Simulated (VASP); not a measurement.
# CsPbCl3 (C2) in VASP: further runs

The runs below take CsPbCl3 through single point, with PBEsol.

All numbers are computed with VASP 6.6.1; they aren't measurements. Logs are shortened: lines on timing, memory, paths and dates and some standing lists are left out, and cuts for length are marked.

## 1. The cell of the first run

The typed cell holds 5 atoms: a = 5.521 Å, b = 5.521 Å, c = 5.818 Å, α = 89.01°, β = 89.01°, γ = 92.06°.

## 2. Single point, PBEsol (strain -0.0750 x Voigt [0, 0, 0, 1, 0, 0])

Input file INCAR:

```
PREC = Accurate
ENCUT = 520
EDIFF = 1E-6
ISMEAR = 0
SIGMA = 0.05
LREAL = False
LASPH = True
NELM = 60
ALGO = Normal
ISIF = 2
LWAVE = False
LCHARG = False
GGA = PS
NBANDS = 30
```

Input file KPOINTS:

```
regular mesh
0
Gamma
  6 6 6
```

Input file POSCAR:

```
CsPbCl3
1.0
    3.9732055433      2.1722889723      3.1577727145
   -3.9732055433      2.1722889723      3.1577727145
    0.0000000000     -4.7095048976      3.4158399847
Cs Pb Cl
1 1 3
Direct
    0.5000000000      0.5000000000      0.5000000000
    0.0000000000      0.0000000000      0.0000000000
    0.5000000000      0.0001652038      0.9998347962
    0.0001652038      0.9998347962      0.5000000000
    0.9998347962      0.5000000000      0.0001652038
```

Potentials or basis: VASP PAW PBE potentials, release 64 (Cs_sv, Pb_d, Cl).

Started as:

```bash
$ cat potpaw_PBE.64/Cs_sv/POTCAR potpaw_PBE.64/Pb_d/POTCAR potpaw_PBE.64/Cl/POTCAR > POTCAR
$ mpirun -np 1 vasp_std > vasp.out
```

OUTCAR:

```text
PREC = Accurate
   ENCUT = 520
   EDIFF = 1E-6
   ISMEAR = 0
   LREAL = False
   LASPH = True
   NELM = 60
   ISIF = 2
   GGA = PS

 ion  position               nearest neighbor table
   1  0.500  0.500  0.500-
   2  0.000  0.000  0.000-   3 2.76   5 2.76   5 2.76   3 2.76   4 2.91   4 2.91
   3  0.500  0.000  1.000-   2 2.76   2 2.76
   4  0.000  1.000  0.500-   2 2.91   2 2.91
   5  1.000  0.500  0.000-   2 2.76   2 2.76

  LATTYP: Found a base centered monoclinic cell.
 ALAT       =     7.6656031454
 B/A-ratio  =     1.0366322044
 C/A-ratio  =     0.7589555129
 COS(beta)  =    -0.0249360483

  Lattice vectors:

 A1 = (  -3.9732055433,  -2.1722889723,  -3.1577727145)
 A2 = (   3.9732055433,  -2.1722889723,  -3.1577727145)
 A3 = (   0.0000000000,  -4.7095048976,   3.4158399847)

Analysis of symmetry for initial positions (statically):
=====================================================================
 Subroutine PRICEL returns:
 Original cell was already a primitive cell.

 Routine SETGRP: Setting up the symmetry group for a
 base centered monoclinic supercell.

 Subroutine GETGRP returns: Found  2 space group operations
 (whereof  2 operations were pure point group operations)
 out of a pool of  4 trial point group operations.

The static configuration has the point symmetry C_2 .

Analysis of symmetry for dynamics (positions and initial velocities):
=====================================================================
 Subroutine PRICEL returns:
 Original cell was already a primitive cell.

 Routine SETGRP: Setting up the symmetry group for a
 base centered monoclinic supercell.

 Subroutine GETGRP returns: Found  2 space group operations
 (whereof  2 operations were pure point group operations)
 out of a pool of  4 trial point group operations.

The dynamic configuration has the point symmetry C_2 .

 Subroutine INISYM returns: Found  2 space group operations
 (whereof  2 operations are pure point group operations),
 and found     1 'primitive' translations

----------------------------------------------------------------------------------------

                                     Primitive cell

  volume of cell :     177.1393

  direct lattice vectors                    reciprocal lattice vectors
     3.973205543  2.172288972  3.157772715     0.125842974  0.076616728  0.105633419
    -3.973205543  2.172288972  3.157772715    -0.125842974  0.076616728  0.105633419
     0.000000000 -4.709504898  3.415839985     0.000000000 -0.141656643  0.097448167

  length of vectors
     5.520573357  5.520573357  5.817851767     0.181287054  0.181287054  0.171938215

  position of ions in fractional coordinates (direct lattice)
     0.500000000  0.500000000  0.500000000
     0.000000000  0.000000000  0.000000000
     0.500000000  0.000165204  0.999834796
     0.000165204  0.999834796  0.500000000
     0.999834796  0.500000000  0.000165204

  ion indices of the primitive-cell ions
   primitive index   ion index
                 1           1
                 2           2
                 3           3
                 4           4
                 5           5

----------------------------------------------------------------------------------------

 KPOINTS: regular mesh

Automatic generation of k-mesh.
 Grid dimensions read from file:
 generate k-points for:    6    6    6

 Generating k-lattice:

  Cartesian coordinates                     Fractional coordinates (reciprocal lattice)
     0.020973829  0.012769455  0.017605570     0.166666667  0.000000000 -0.000000000
    -0.020973829  0.012769455  0.017605570     0.000000000  0.166666667 -0.000000000
     0.000000000 -0.023609441  0.016241361    -0.000000000 -0.000000000  0.166666667

  Length of vectors
     0.030214509  0.030214509  0.028656369

  Shift w.r.t. Gamma in fractional coordinates (k-lattice)
     0.000000000  0.000000000  0.000000000

 Subroutine IBZKPT returns following result:
 ===========================================

 Found     68 irreducible k-points:

 Following reciprocal coordinates:
            Coordinates               Weight
  0.000000  0.000000  0.000000      1.000000
  0.166667  0.000000  0.000000      4.000000
  0.333333 -0.000000 -0.000000      4.000000
  0.500000 -0.000000  0.000000      2.000000
  0.166667  0.166667  0.000000      2.000000
  0.333333  0.166667  0.000000      4.000000
[... 16 lines left out ...]
 -0.333333  0.166667  0.166667      4.000000
 -0.166667  0.166667  0.166667      4.000000
 [... further k-points ...]
   k-points           NKPTS =     68   k-points in BZ     NKDIM =     68   number of bands    NBANDS=     30
   number of dos      NEDOS =    301   number of ions     NIONS =      5
   total plane-waves  NPLWV =  84672
   dimension x,y,z NGX =    42 NGY =   42 NGZ =   48
   dimension x,y,z NGXF=    84 NGYF=   84 NGZF=   96
   ions per type =               1   1   3
   NGX,Y,Z   is equivalent  to a cutoff of  12.65, 12.65, 13.72 a.u.
   NGXF,Y,Z  is equivalent  to a cutoff of  25.30, 25.30, 27.43 a.u.
 SYSTEM =  unknown system
   PREC   = accura    normal or accurate (medium, high low for compatibility)
   ISTART =      0    job   : 0-new  1-cont  2-samecut
   ICHARG =      2    charge: 1-file 2-atom 10-const
   ISPIN  =      1    spin polarized calculation?
   LNONCOLLINEAR =      F non collinear calculations
   LSORBIT =      F    spin-orbit coupling
   LASPH  =      T    aspherical Exc in radial PAW
   ENCUT  =  520.0 eV  38.22 Ry    6.18 a.u.  10.26 10.26 10.82*2*pi/ulx,y,z
   NELM   =     60;   NELMIN=  2; NELMDL= -5     # of ELM steps
   EDIFF  = 0.1E-05   stopping-criterion for ELM
   LREAL  =      F    real-space projection
   EDIFFG = 0.1E-04   stopping-criterion for IOM
   NSW    =      0    number of steps for IOM
   IBRION =     -1    ionic relax: 0-MD 1-quasi-New 2-CG
   NFREE  =      0    steps in history (QN), initial steepest desc. (CG)
   ISIF   =      2    stress and relaxation
   ISYM   =      2    0-nonsym 1-usesym 2-fastsym
   POTIM  = 0.5000    time-step for ionic-motion
   TEBEG  =    0.0;   TEEND  =   0.0 temperature during run
   PSTRESS=    0.0 pullay stress
   NELECT =      44.0000    total number of electrons
   NUPDOWN=      -1.0000    fix difference up-down
   EMIN   =  10.00;   EMAX   =-10.00  energy-range for DOS
   EFERMI =   0.00;   METHOD = LEGACY
   ISMEAR =     0;   SIGMA  =   0.05  broadening in eV -4-tet -1-fermi 0-gaus
   EFERMI_NEDOS =   21; number of points for ismear=-14 and -15
   IALGO  =     38    algorithm
   IMIX   =      4    mixing-type and parameters
     AMIX     =   0.40;   BMIX     =  1.00
     AMIX_MAG =   1.60;   BMIX_MAG =  1.00
  volume/ion in A,a.u.               =      35.43       239.08
  Fermi-wavevector in a.u.,A,eV,Ry     =   1.029092  1.944701 14.408974  1.059030
  Thomas-Fermi vector in A             =   2.163122
   LORBIT       =      0    0 simple, 1 ext, 2 COOP (PROOUT), +10 PAW based schemes
   GGA     = PS    functional components
   LHFCALC =     F    Hartree Fock is set to
   AEXX    =    0.0000 exact exchange contribution
   IVDW    =     0    specifies the selected vdW correction
   LEPSILON=     F    determine dielectric tensor
   LRPA    =     F    only Hartree local field effects (RPA)
 non-spin polarized calculation
 Gauss-broadening in eV      SIGMA  =   0.05
  energy-cutoff  :      520.00
  volume of cell :      177.14
 maximum number of plane-waves:      4794
 NGX is ok and might be reduce to    42

 number of electron      43.9999991 magnetization

 Free energy of the ion-electron system (eV)
  ---------------------------------------------------
  ext. energy  EPLUGINS =         0.00000000
  ---------------------------------------------------
  free energy    TOTEN  =       -18.32762523 eV

  energy without entropy =      -18.32762523  energy(sigma->0) =      -18.32762523

 E-fermi :   1.8865     XC(G=0):  -7.9807

 val. band max:        1.6677311407   @ k =   0.5000   0.5000   0.5000
 cond. band min:       3.2148695671   @ k =   0.5000   0.5000   0.5000
 fundamental gap:      1.5471384264
 Fermi energy:         1.8865453021

 k-point     1 :       0.0000    0.0000    0.0000
  band No.  band energies     occupation
      1     -19.6758      2.00000
      2     -15.1637      2.00000
      3     -15.0807      2.00000
      4     -14.8731      2.00000
      5     -14.8626      2.00000
      6     -14.8514      2.00000
[... 22 lines left out ...]
     29       7.1639      0.00000
     30       7.8795      0.00000

 k-point     2 :       0.1667    0.0000    0.0000
  band No.  band energies     occupation
      1     -19.6751      2.00000
      2     -15.1438      2.00000
      3     -15.0668      2.00000
      4     -14.8734      2.00000
      5     -14.8628      2.00000
      6     -14.8518      2.00000
[... 22 lines left out ...]
     29       7.2346      0.00000
     30       7.3835      0.00000

 k-point     3 :       0.3333   -0.0000   -0.0000
  band No.  band energies     occupation
      1     -19.6738      2.00000
      2     -15.1230      2.00000
      3     -15.0171      2.00000
      4     -14.8739      2.00000
      5     -14.8633      2.00000
      6     -14.8526      2.00000
[... 22 lines left out ...]
     29       7.1571      0.00000
     30       7.8957      0.00000

 k-point     4 :       0.5000   -0.0000    0.0000
  band No.  band energies     occupation
      1     -19.6731      2.00000
      2     -15.1185      2.00000
      3     -14.9847      2.00000
      4     -14.8741      2.00000
      5     -14.8635      2.00000
      6     -14.8530      2.00000
[... 616 lines left out ...]
     29       7.5702      0.00000
     30       8.1510      0.00000

 k-point    23 :      -0.3333    0.1667    0.1667
  band No.  band energies     occupation
      1     -19.6729      2.00000
      2     -15.0833      2.00000
      3     -15.0049      2.00000
      4     -14.8743      2.00000
      5     -14.8637      2.00000
      6     -14.8531      2.00000
[... 22 lines left out ...]
     29       7.4287      0.00000
     30       7.9338      0.00000

 k-point    24 :      -0.1667    0.1667    0.1667
  band No.  band energies     occupation
      1     -19.6742      2.00000
      2     -15.1158      2.00000
      3     -15.0459      2.00000
      4     -14.8738      2.00000
      5     -14.8633      2.00000
      6     -14.8523      2.00000
[... 22 lines left out ...]
     29       7.3682      0.00000
     30       7.4379      0.00000

 [... further k-points ...]

------------------------ aborting loop because EDIFF is reached ----------------------------------------

  FORCE on cell =-STRESS in cart. coord.  units (eV):
  Direction    XX          YY          ZZ          XY          YZ          ZX
  --------------------------------------------------------------------------------------
  -------------------------------------------------------------------------------------
  Total        0.9124211     -0.5664273      0.1497775      0.0000000      1.4148544      0.0000000
  in kB        8.2526034     -5.1231824      1.3546968      0.0000000     12.7969766      0.0000000
  external PRESSURE =       1.4947059 kB  Pullay stress =       0.0000000 kB

 VOLUME and BASIS-vectors are now :
 -----------------------------------------------------------------------------
  energy-cutoff  :      520.00
  volume of cell :      177.14
      direct lattice vectors                 reciprocal lattice vectors
     3.973205543  2.172288972  3.157772715     0.125842974  0.076616728  0.105633419
    -3.973205543  2.172288972  3.157772715    -0.125842974  0.076616728  0.105633419
     0.000000000 -4.709504898  3.415839985     0.000000000 -0.141656643  0.097448167

 POSITION                                       TOTAL-FORCE (eV/Angst)
 -----------------------------------------------------------------------------------
      0.00000     -0.18246      4.86569        -0.000035     -0.000000     -0.000000
      0.00000      0.00000      0.00000         0.000300      0.000000      0.000000
      1.98595     -3.62222      4.99468        -0.000006      0.000134     -0.000151
     -3.97189     -0.18246      4.86569        -0.000254      0.000000     -0.000000
      1.98595      3.25730      4.73670        -0.000006     -0.000134      0.000151
 -----------------------------------------------------------------------------------
    total drift:                               -0.000009     -0.000000      0.000000

  FREE ENERGIE OF THE ION-ELECTRON SYSTEM (eV)
  ---------------------------------------------------
  free  energy   TOTEN  =       -18.3276252346 eV

  energy  without entropy=      -18.3276252346  energy(sigma->0) =      -18.32762523
```

Wall time 3.8 min (1 thread of Intel Xeon Platinum 8488C (Sapphire Rapids), shared host); peak memory 0.48 GiB.

What came out:

```yaml
Free_energy: -18.3276 eV
Pressure: 0.1 GPa
Band_gap_on_the_k_mesh: 1.55 eV
```

Stress tensor (GPa, compression positive):
```
 0.83  0.00  0.00
 0.00 -0.51  1.28
 0.00  1.28  0.14
```

Caveat: the cell differs from its parent crystal (strain -0.0750 x Voigt [0, 0, 0, 1, 0, 0]); the PAW data sets were made with another functional, which shifts forces and pressure a little; spin-orbit coupling is left out, which moves the levels of the heavy elements.

## 3. Single point, PBEsol (strain +0.0750 x Voigt [0, 0, 0, 1, 0, 0])

Changes to INCAR since step 2:

```diff
@@ -2,3 +2,3 @@
 ENCUT = 520
-EDIFF = 1E-6
+EDIFF = 1E-7
 ISMEAR = 0
@@ -7,3 +7,3 @@
 LASPH = True
-NELM = 60
+NELM = 80
 ALGO = Normal
```

KPOINTS is that of step 2.

Changes to POSCAR since step 2:

```diff
@@ -2,5 +2,5 @@
 1.0
-    3.9732055433      2.1722889723      3.1577727145
-   -3.9732055433      2.1722889723      3.1577727145
-    0.0000000000     -4.7095048976      3.4158399847
+    3.9732055433      2.4155736077      3.3298175613
+   -3.9732055433      2.4155736077      3.3298175613
+    0.0000000000     -4.4662202622      3.0717502912
 Cs Pb Cl
```

Potentials or basis: VASP PAW PBE potentials, release 64 (Cs_sv, Pb_d, Cl).

Started as:

```bash
$ cat potpaw_PBE.64/Cs_sv/POTCAR potpaw_PBE.64/Pb_d/POTCAR potpaw_PBE.64/Cl/POTCAR > POTCAR
$ mpirun -np 1 vasp_std > vasp.out
```

Wall time 5.1 min (1 thread of Intel Xeon 8481C, shared host); peak memory 0.51 GiB.

The run converged. Its results:

| Item | Value |
| --- | --- |
| Free energy | -18.3196 eV |
| Pressure | 0.2 GPa |
| Band gap on the k mesh | 1.59 eV |

Stress tensor (GPa, compression positive):
```
-0.65  0.00  0.00
 0.00  1.02 -1.54
 0.00 -1.54  0.14
```

Levels at points of the mesh, in eV from the valence-band top:
| k point | band 19 | band 20 | band 21 | band 22 | band 23 | band 24 | band 25 | band 26 |
| --- | --- | --- | --- | --- | --- | --- | --- | --- |
| (0.00, 0.00, 0.00) | -2.58 | -2.55 | -2.48 | -2.44 | 3.20 | 4.14 | 4.28 | 4.97 |
| (0.50, 0.00, 0.00) | -2.68 | -2.65 | -2.58 | -1.82 | 2.82 | 4.52 | 4.94 | 5.12 |
| (0.50, 0.50, 0.00) | -2.74 | -2.72 | -2.22 | -1.06 | 2.33 | 2.43 | 5.27 | 5.38 |
| (0.00, 0.00, 0.50) | -2.72 | -2.69 | -2.53 | -1.44 | 3.08 | 4.69 | 4.77 | 5.06 |
| (0.50, 0.00, 0.50) | -2.77 | -2.75 | -2.20 | -0.70 | 2.19 | 2.63 | 4.53 | 5.30 |
| (0.50, 0.50, 0.50) | -2.21 | -2.19 | -2.18 | 0.00 | 1.59 | 1.72 | 2.09 | 4.97 |

Caveat: the cell differs from its parent crystal (strain +0.0750 x Voigt [0, 0, 0, 1, 0, 0]); the PAW data sets were made with another functional, which shifts forces and pressure a little; spin-orbit coupling is left out, which moves the levels of the heavy elements. A k mesh can miss the band edges.

(Continued in part 2 of 2.)
